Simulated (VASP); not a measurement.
# HfO2 (P2_1/c) in VASP: a series of runs

HfO2 is run at these levels: PBE; tasks: single point.

Program: VASP 6.6.1. These are calculated values, not measurements. Logs are shortened: lines on timing, memory, paths and dates and some standing lists are left out, and cuts for length are marked.

## 1. The cell of the first run

The structure is monoclinic, space group P2_1/c (No. 14). The conventional cell has a = 3.248 Å, b = 4.880 Å, c = 5.643 Å, α = 90.00°, β = 120.44°, γ = 90.00°. Within 2.8 Å of Hf (site symmetry -1) lie 6 O at 2.08 to 2.13 Å. Within 3.1 Å of O (site symmetry 1) lie 3 Hf at 2.08 to 2.13 Å and 9 O at 2.69 to 3.09 Å.

## 2. Single point, PBE (shear of c along a, cell held: +8.0 %, then relaxed in part)

Input file INCAR:

```
SYSTEM = HfO2
  PREC = Accurate
  ENCUT = 520
  EDIFF = 1E-6
  ISMEAR = 0
  SIGMA = 0.02
  LREAL = .False.
  LASPH = .True.
  NELM = 80
  ALGO = Normal
  ISIF = 2
  LWAVE = .False.
  LCHARG = .False.
  GGA = PE
  NBANDS = 31
```

Input file KPOINTS:

```
regular mesh
0
Gamma
  6 6 8
  0 0 0
```

Input file POSCAR:

```
HfO2
1.0
    4.8803694195      0.0000000000      0.0000000000
    0.0000000000      4.8803694195      0.0000000000
    0.2590145057      0.0000000000      3.2376813208
Hf O
2 4
Direct
    0.0000000000      0.0000000000      0.0000000000
    0.5000000000      0.5000000000      0.5000000000
    0.1969445486      0.8068087267      0.4858476874
    0.3030554514      0.3068087267      0.0141523126
    0.6969445486      0.6931912733     -0.0141523126
    0.8030554514      0.1931912733      0.5141523126
```

Potentials or basis: VASP PAW PBE potentials, release 64 (Hf_pv, O).

On the command line:

```bash
$ cat potpaw_PBE.64/Hf_pv/POTCAR potpaw_PBE.64/O/POTCAR > POTCAR
$ mpirun -np 1 vasp_std > vasp.out
```

OUTCAR:

```text
SYSTEM = HfO2
   PREC = Accurate
   ENCUT = 520
   EDIFF = 1E-6
   ISMEAR = 0
   LREAL = .False.
   LASPH = .True.
   NELM = 80
   ISIF = 2
   GGA = PE

 ion  position               nearest neighbor table
   1  0.000  0.000  0.000-   6 2.08   3 2.08   5 2.11   4 2.11   6 2.13   3 2.13   2 3.73   2 3.73
                             2 3.73   2 3.73
   2  0.500  0.500  0.500-   4 2.08   5 2.08   6 2.11   3 2.11   4 2.13   5 2.13   1 3.73   1 3.73
                             1 3.73   1 3.73
   3  0.197  0.807  0.486-   1 2.08   2 2.11   1 2.13
   4  0.303  0.307  0.014-   2 2.08   1 2.11   2 2.13
   5  0.697  0.693  0.986-   2 2.08   1 2.11   2 2.13
   6  0.803  0.193  0.514-   1 2.08   2 2.11   1 2.13

  LATTYP: Found a simple monoclinic cell.
 ALAT       =     3.2480253769
 B/A-ratio  =     1.5025650520
 C/A-ratio  =     1.5025650520
 COS(beta)  =    -0.0797452223

  Lattice vectors:

 A1 = (   0.2590145057,   0.0000000000,   3.2376813208)
 A2 = (   0.0000000000,   4.8803694195,   0.0000000000)
 A3 = (  -4.8803694195,   0.0000000000,   0.0000000000)

Analysis of symmetry for initial positions (statically):
=====================================================================
 Subroutine PRICEL returns:
 Original cell was already a primitive cell.

 Routine SETGRP: Setting up the symmetry group for a
 simple monoclinic supercell.

 Subroutine GETGRP returns: Found  4 space group operations
 (whereof  2 operations were pure point group operations)
 out of a pool of  4 trial point group operations.

The static configuration has the point symmetry S_2 .
 The point group associated with its full space group is C_2h.

Analysis of symmetry for dynamics (positions and initial velocities):
=====================================================================
 Subroutine PRICEL returns:
 Original cell was already a primitive cell.

 Routine SETGRP: Setting up the symmetry group for a
 simple monoclinic supercell.

 Subroutine GETGRP returns: Found  4 space group operations
 (whereof  2 operations were pure point group operations)
 out of a pool of  4 trial point group operations.

The dynamic configuration has the point symmetry S_2 .
 The point group associated with its full space group is C_2h.

 Subroutine INISYM returns: Found  4 space group operations
 (whereof  2 operations are pure point group operations),
 and found     1 'primitive' translations

----------------------------------------------------------------------------------------

                                     Primitive cell

  volume of cell :      77.1151

  direct lattice vectors                    reciprocal lattice vectors
     4.880369420  0.000000000  0.000000000     0.204902522  0.000000000 -0.016392202
     0.000000000  4.880369420  0.000000000     0.000000000  0.204902522  0.000000000
     0.259014506  0.000000000  3.237681321     0.000000000  0.000000000  0.308863011

  length of vectors
     4.880369420  4.880369420  3.248025377     0.205557164  0.204902522  0.308863011

  position of ions in fractional coordinates (direct lattice)
     0.000000000  0.000000000  0.000000000
     0.500000000  0.500000000  0.500000000
     0.196944549  0.806808727  0.485847687
     0.303055451  0.306808727  0.014152313
     0.696944549  0.693191273  0.985847687
     0.803055451  0.193191273  0.514152313

  ion indices of the primitive-cell ions
   primitive index   ion index
                 1           1
                 2           2
                 3           3
                 4           4
                 5           5
                 6           6

----------------------------------------------------------------------------------------

 KPOINTS: regular mesh

Automatic generation of k-mesh.
 Grid dimensions read from file:
 generate k-points for:    6    6    8

 Generating k-lattice:

  Cartesian coordinates                     Fractional coordinates (reciprocal lattice)
     0.034150420  0.000000000 -0.002732034     0.166666667  0.000000000  0.000000000
     0.000000000  0.034150420  0.000000000     0.000000000  0.166666667  0.000000000
     0.000000000  0.000000000  0.038607876     0.000000000  0.000000000  0.125000000

  Length of vectors
     0.034259527  0.034150420  0.038607876

  Shift w.r.t. Gamma in fractional coordinates (k-lattice)
     0.000000000  0.000000000  0.000000000

 Subroutine IBZKPT returns following result:
 ===========================================

 Found    104 irreducible k-points:

 Following reciprocal coordinates:
            Coordinates               Weight
  0.000000  0.000000  0.000000      1.000000
  0.166667  0.000000  0.000000      2.000000
  0.333333  0.000000  0.000000      2.000000
  0.500000  0.000000  0.000000      1.000000
  0.000000  0.166667  0.000000      2.000000
  0.166667  0.166667  0.000000      4.000000
[... 16 lines left out ...]
  0.000000  0.166667  0.125000      4.000000
  0.166667  0.166667  0.125000      4.000000
[... 61 lines left out ...]
  ext. energy  EPLUGINS =         0.00000000
  ---------------------------------------------------
  free energy    TOTEN  =       -60.72501653 eV

  energy without entropy =      -60.72501653  energy(sigma->0) =      -60.72501653

 E-fermi :   2.3111     XC(G=0): -10.7970

 val. band max:        2.2097429764   @ k =   0.0000   0.0000   0.0000
 cond. band min:       5.9274339711   @ k =   0.0000   0.0000   0.0000
 fundamental gap:      3.7176909947
 Fermi energy:         2.3110987298

 k-point     1 :       0.0000    0.0000    0.0000
  band No.  band energies     occupation
      1     -27.4502      2.00000
      2     -27.4500      2.00000
      3     -27.2025      2.00000
      4     -27.1947      2.00000
      5     -27.0690      2.00000
      6     -27.0311      2.00000
[... 23 lines left out ...]
     30      10.1167      0.00000
     31      12.3668      0.00000

 k-point     2 :       0.1667    0.0000    0.0000
  band No.  band energies     occupation
      1     -27.4369      2.00000
      2     -27.4360      2.00000
      3     -27.2161      2.00000
      4     -27.2113      2.00000
      5     -27.0674      2.00000
      6     -27.0340      2.00000
[... 23 lines left out ...]
     30      10.2778      0.00000
     31      12.2421      0.00000

 k-point     3 :       0.3333    0.0000    0.0000
  band No.  band energies     occupation
      1     -27.4025      2.00000
      2     -27.3997      2.00000
      3     -27.2522      2.00000
      4     -27.2521      2.00000
      5     -27.0618      2.00000
      6     -27.0419      2.00000
[... 23 lines left out ...]
     30      10.7052      0.00000
     31      11.8779      0.00000

 k-point     4 :       0.5000    0.0000    0.0000
  band No.  band energies     occupation
      1     -27.3733      2.00000
      2     -27.3733      2.00000
      3     -27.2816      2.00000
      4     -27.2816      2.00000
      5     -27.0523      2.00000
      6     -27.0523      2.00000
[... 23 lines left out ...]
     30      10.5277      0.00000
     31      12.0270      0.00000

 k-point     5 :       0.0000    0.1667    0.0000
  band No.  band energies     occupation
      1     -27.4372      2.00000
      2     -27.4357      2.00000
      3     -27.2174      2.00000
      4     -27.2099      2.00000
      5     -27.0675      2.00000
      6     -27.0340      2.00000
[... 23 lines left out ...]
     30      10.2715      0.00000
     31      12.2728      0.00000
[... 542 lines left out ...]
     30      10.9112      0.00000
     31      11.5166      0.00000

 k-point    22 :      -0.1667    0.0000    0.1250
  band No.  band energies     occupation
      1     -27.4110      2.00000
      2     -27.4103      2.00000
      3     -27.2246      2.00000
      4     -27.2154      2.00000
      5     -27.1543      2.00000
      6     -27.1046      2.00000
[... 23 lines left out ...]
     30      10.4738      0.00000
     31      12.1867      0.00000

 k-point    23 :       0.0000    0.1667    0.1250
  band No.  band energies     occupation
      1     -27.4214      2.00000
      2     -27.4100      2.00000
      3     -27.2251      2.00000
      4     -27.2120      2.00000
      5     -27.1384      2.00000
      6     -27.1123      2.00000
[... 23 lines left out ...]
     30      10.5121      0.00000
     31      11.8555      0.00000

 k-point    24 :       0.1667    0.1667    0.1250
  band No.  band energies     occupation
      1     -27.4314      2.00000
      2     -27.3881      2.00000
      3     -27.2557      2.00000
      4     -27.1966      2.00000
      5     -27.1321      2.00000
      6     -27.1172      2.00000
[... 23 lines left out ...]
     30      10.9038      0.00000
     31      11.5712      0.00000

 [... further k-points ...]

------------------------ aborting loop because EDIFF is reached ----------------------------------------

  FORCE on cell =-STRESS in cart. coord.  units (eV):
  Direction    XX          YY          ZZ          XY          YZ          ZX
  --------------------------------------------------------------------------------------
  -------------------------------------------------------------------------------------
  Total       -1.4339608     -1.0711969     -1.9120130      0.0000000      0.0000000     -3.9787607
  in kB      -29.7925972    -22.2556554    -39.7248186      0.0000000      0.0000000    -82.6644733
  external PRESSURE =     -30.5910238 kB  Pullay stress =       0.0000000 kB

 VOLUME and BASIS-vectors are now :
 -----------------------------------------------------------------------------
  energy-cutoff  :      520.00
  volume of cell :       77.12
      direct lattice vectors                 reciprocal lattice vectors
     4.880369420  0.000000000  0.000000000     0.204902522  0.000000000 -0.016392202
     0.000000000  4.880369420  0.000000000     0.000000000  0.204902522  0.000000000
     0.259014506  0.000000000  3.237681321     0.000000000  0.000000000  0.308863011

 POSITION                                       TOTAL-FORCE (eV/Angst)
 -----------------------------------------------------------------------------------
      0.00000      0.00000      0.00000        -0.000000      0.000000      0.000000
      2.56969      2.44018      1.61884         0.000000      0.000000      0.000000
      1.08700      3.93752      1.57302        -0.031341      0.032810      0.023840
      1.48269      1.49734      0.04582         0.031341      0.032810     -0.023840
      3.65670      3.38303      3.19186        -0.031341     -0.032810      0.023840
      4.05238      0.94284      1.66466         0.031341     -0.032810     -0.023840
 -----------------------------------------------------------------------------------
    total drift:                               -0.000000     -0.000000      0.000000

  FREE ENERGIE OF THE ION-ELECTRON SYSTEM (eV)
  ---------------------------------------------------
  free  energy   TOTEN  =       -60.7250165307 eV

  energy  without entropy=      -60.7250165307  energy(sigma->0) =      -60.72501653
```

Wall time 3.8 min (1 thread of Oxide Virtual Turin-like, shared host); peak memory 0.29 GiB.

Results:

```
Free energy            : -60.7250 eV
Pressure               : -3.1 GPa
Largest force          : 0.051 eV/Å
Band gap on the k mesh : 3.72 eV
```

Forces in eV/Å, atoms in the order of the input:
```
Hf   0.000  0.000  0.000
Hf   0.000  0.000  0.000
O   -0.031  0.033  0.024
O    0.031  0.033 -0.024
O   -0.031 -0.033  0.024
O    0.031 -0.033 -0.024
```

Stress tensor (GPa, compression positive):
```
-2.98  0.00 -8.27
 0.00 -2.23  0.00
-8.27  0.00 -3.97
```

Levels at points of the mesh, in eV from the valence-band top:
```tsv
k point	band 19	band 20	band 21	band 22	band 23	band 24	band 25	band 26
(0.00, 0.00, 0.00)	-0.89	-0.51	-0.41	0.00	3.72	3.81	5.01	5.30
(0.50, 0.00, 0.00)	-1.46	-1.46	-0.65	-0.65	4.40	4.40	5.76	5.76
(0.00, 0.50, 0.00)	-1.47	-1.47	-0.63	-0.63	4.40	4.40	5.73	5.73
(0.50, 0.50, 0.00)	-1.23	-1.23	-0.84	-0.84	3.95	3.95	5.40	5.40
(0.00, 0.00, 0.50)	-2.01	-2.01	-0.98	-0.98	5.31	5.31	5.83	5.83
(0.50, 0.00, 0.50)	-1.62	-1.61	-1.16	-0.65	3.81	4.28	5.94	6.09
(0.00, 0.50, 0.50)	-1.73	-1.73	-0.93	-0.93	4.01	4.01	6.01	6.01
(0.50, 0.50, 0.50)	-1.10	-1.10	-0.50	-0.50	4.87	4.87	5.62	5.62
```

Caveat: the cell differs from its parent crystal (shear of c along a, cell held: +8.0 %, then relaxed in part); the cell stands under tension; spin-orbit coupling is left out, which moves the levels of the heavy elements. A k mesh can miss the band edges.

## 3. Single point, PBE

Input file INCAR:

```
PREC     = Accurate       # precision mode
ENCUT    = 520            # plane-wave cutoff, eV
EDIFF    = 1E-6           # SCF threshold, eV
ISMEAR   = 0              # smearing method
SIGMA    = 0.02           # smearing width, eV
LREAL    = F              # projectors in reciprocal space
LASPH    = T              # aspherical terms in the spheres
NELM     = 100            # most SCF steps
ALGO     = Normal         # electronic algorithm
ISIF     = 2              # what is computed and relaxed
LWAVE    = F              # write WAVECAR
LCHARG   = F              # write CHGCAR
GGA      = PE             # functional
NBANDS   = 31             # bands
```

Input file KPOINTS:

```
Automatic mesh
0
Gamma
  6 6 8
```

POSCAR is that of step 2.

Potentials or basis: VASP PAW PBE potentials, release 64 (Hf_pv, O).

On the command line:

```bash
$ cat potpaw_PBE.64/Hf_pv/POTCAR potpaw_PBE.64/O/POTCAR > POTCAR
$ mpirun -np 1 vasp_std > vasp.out
```

Wall time 4.3 min (1 thread of Oxide Virtual Turin-like, shared host); peak memory 0.29 GiB.

It converged, with:

```
Free energy            : -60.7250 eV
Pressure               : -3.1 GPa
Largest force          : 0.051 eV/Å
Band gap on the k mesh : 3.72 eV
```

Forces in eV/Å, atoms in the order of the input:
```
Hf   0.000  0.000  0.000
Hf   0.000  0.000  0.000
O   -0.031  0.033  0.024
O    0.031  0.033 -0.024
O   -0.031 -0.033  0.024
O    0.031 -0.033 -0.024
```

Stress tensor (GPa, compression positive):
```
-2.98  0.00 -8.27
 0.00 -2.23  0.00
-8.27  0.00 -3.97
```

Levels at points of the mesh, in eV from the valence-band top:
```csv
k point,band 18,band 19,band 20,band 21,band 22,band 23,band 24,band 25,band 26,band 27
"(0.00, 0.00, 0.00)",-1.64,-0.89,-0.51,-0.41,0.00,3.72,3.81,5.01,5.30,5.38
"(0.50, 0.00, 0.00)",-2.72,-1.46,-1.46,-0.65,-0.65,4.40,4.40,5.76,5.76,6.18
"(0.00, 0.50, 0.00)",-2.72,-1.47,-1.47,-0.63,-0.63,4.40,4.40,5.73,5.73,6.23
"(0.50, 0.50, 0.00)",-1.73,-1.23,-1.23,-0.84,-0.84,3.95,3.95,5.40,5.40,6.33
"(0.00, 0.00, 0.50)",-2.10,-2.01,-2.01,-0.98,-0.98,5.31,5.31,5.83,5.83,5.84
"(0.50, 0.00, 0.50)",-1.87,-1.62,-1.61,-1.16,-0.65,3.81,4.28,5.94,6.09,6.58
"(0.00, 0.50, 0.50)",-1.78,-1.73,-1.73,-0.93,-0.93,4.01,4.01,6.01,6.01,6.60
"(0.50, 0.50, 0.50)",-2.07,-1.10,-1.10,-0.50,-0.50,4.87,4.87,5.62,5.62,6.14
```

Caveat: the cell stands under tension; spin-orbit coupling is left out, which moves the levels of the heavy elements.

## 4. Single point, PBE (shear of c along a, cell held: +12.0 %, then relaxed in part)

Input file INCAR:

```
PREC = Accurate ; ENCUT = 520
EDIFF = 1E-6 ; ISMEAR = 0
SIGMA = 0.02 ; LREAL = False
LASPH = True ; NELM = 80
ALGO = Normal ; ISIF = 2
LWAVE = False ; LCHARG = False
GGA = PE ; NBANDS = 31
```

KPOINTS is that of step 3.

Input file POSCAR:

```
HfO2
1.0
    4.8803694195      0.0000000000      0.0000000000
    0.0000000000      4.8803694195      0.0000000000
    0.3885217585      0.0000000000      3.2376813208
Hf O
2 4
Direct
    0.0000000000      0.0000000000      0.0000000000
    0.5000000000      0.5000000000      0.5000000000
    0.1997781793      0.8089600934      0.4789413948
    0.3002218207      0.3089600934      0.0210586052
    0.6997781793      0.6910399066     -0.0210586052
    0.8002218207      0.1910399066      0.5210586052
```

On the command line:

```bash
$ cat potpaw_PBE.64/Hf_pv/POTCAR potpaw_PBE.64/O/POTCAR > POTCAR
$ mpirun -np 1 vasp_std > vasp.out
```

Wall time 4.8 min (1 thread of Oxide Virtual Turin-like, shared host); peak memory 0.29 GiB.

The run converged. Its results:

- Free energy: -60.5228 eV
- Pressure: -3.4 GPa
- Largest force: 0.056 eV/Å
- Band gap on the k mesh: 3.57 eV

Forces in eV/Å, atoms in the order of the input:
```
Hf   0.000  0.000  0.000
Hf   0.000  0.000  0.000
O   -0.028  0.031  0.037
O    0.028  0.031 -0.037
O   -0.028 -0.031  0.037
O    0.028 -0.031 -0.037
```

Stress tensor (GPa, compression positive):
```
 -3.60   0.00 -12.46
  0.00  -1.92   0.00
-12.46   0.00  -4.81
```

Levels at points of the mesh, in eV from the valence-band top:
```tsv
k point	band 20	band 21	band 22	band 23	band 24	band 25
(0.00, 0.00, 0.00)	-0.51	-0.35	0.00	3.57	3.57	4.95
(0.50, 0.00, 0.00)	-1.49	-0.65	-0.65	4.30	4.30	5.51
(0.00, 0.50, 0.00)	-1.50	-0.62	-0.62	4.30	4.30	5.47
(0.50, 0.50, 0.00)	-1.32	-0.82	-0.82	3.80	3.80	5.32
(0.00, 0.00, 0.50)	-2.04	-0.98	-0.98	5.19	5.19	5.71
(0.50, 0.00, 0.50)	-1.55	-1.29	-0.52	3.66	4.36	5.77
(0.00, 0.50, 0.50)	-1.72	-0.98	-0.98	3.92	3.92	5.86
(0.50, 0.50, 0.50)	-1.15	-0.47	-0.47	4.74	4.74	5.57
```

Caveat: the cell differs from its parent crystal (shear of c along a, cell held: +12.0 %, then relaxed in part); the cell stands under tension; spin-orbit coupling is left out, which moves the levels of the heavy elements.
